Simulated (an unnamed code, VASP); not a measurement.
**Te2W: VASP beside the unnamed code**

INCAR

```
PREC = Accurate ; ENCUT = 400
EDIFF = 1E-6 ; ISMEAR = 0
SIGMA = 0.04 ; LREAL = F
LASPH = T ; NELM = 120
ALGO = Normal ; ISIF = 2
LWAVE = F ; LCHARG = F
LDIPOL = T ; IDIPOL = 3
DIPOL = 0.5 0.5 0.419 ; GGA = PS
NBANDS = 20 ; GGA_COMPAT = F
NELMDL = -8
```

Contents of KPOINTS:

```
Automatic mesh
0
Gamma
  12 12 1
```

The input POSCAR:

```
Te2W
1.0
    3.4286978099      0.0000000000      0.0000000000
   -1.7143489050      2.9693394053      0.0000000000
    0.0000000000      0.0000000000     22.2400000000
Te W
2 1
Direct
    0.6666666667      0.3333333333      0.3365669412
    0.6666666667      0.3333333333      0.5020217410
    0.3333333333      0.6666666667      0.4192377451
```

Input for the unnamed code:

```yaml
crystal:
  lattice:
    - [3.4286978099, 0.0, 0.0]
    - [-1.714348905, 2.9693394053, 0.0]
    - [0.0, 0.0, 22.24]
  atoms:
    - { symbol: Te, position: [0.6666666667, 0.3333333333, 0.3365669412] }
    - { symbol: W, position: [0.3333333333, 0.6666666667, 0.4192377451] }
    - { symbol: Te, position: [0.6666666667, 0.3333333333, 0.502021741] }
basis:
  ecutwfc: 420
kpoints:
  mp_grid: { grid: [12, 12, 1] }
hamiltonian:
  xc: pbesol
  pseudopotentials: { kind: paw, paw: { folder: soft_1 } }
scf:
  occupations: { method: gaussian, width: 0.04 }
  n_extra_bands: 7
  max_iter: 160
output:
  forces: true
  eigenvalues: true
efield:
  axis: 3
  dipole_correction: true
```

Alike in both runs: task single point; functional PBEsol; k mesh 12 × 12 × 1; occupations gaussian, width 0.04 eV; no spin polarisation.

|  | VASP | unnamed code |
| --- | --- | --- |
| version | VASP 6.6.1 | unnamed code |
| potentials or method | VASP PAW PBE potentials, release 64 (Te, W_sv), cutoff 400 eV | scalar-relativistic, plane waves, PAW |
| valence electrons in the cell | 26 | 46 |

|  | VASP | unnamed code | unnamed code less VASP |
| --- | --- | --- | --- |
| gap on the k mesh at the Fermi level (eV) | 1.28 | 1.27 | -0.004 |
| least direct gap on the mesh (eV) | 1.45 | 1.46 | +0.005 |
| rms of the force components (eV/Å) | 0.016 | 0.015 | -0.0003 |

VASP's potentials were made for PBE, not for PBEsol, and the unnamed code warns of the same on its side. With one functional, cell and mesh, what is left measures potentials, basis and numerics. VASP's potentials hold 26 valence electrons a cell and the unnamed code's 46, so a difference there can come from the potentials and not from the codes.

Neither program's run includes spin-orbit coupling.

Time and hardware:

|  | VASP | unnamed code |
| --- | --- | --- |
| wall time | not given | 6.7 s |
| run on | 1 core | 2 threads |
| processor | Intel Xeon Platinum 8375C (Ice Lake) | Arm Neoverse V2 |
| launch command | `mpirun -np 1 vasp_std > vasp.out` | `dft run input.yaml --threads 2 --pin off --max-ram 5120MiB --backend cpu --events-out ev --progress --plain --runs-dir out` |

Each time is that of a single run on a shared host, so it is rough. A time includes anything else that the run computed. The unnamed code was a development build.
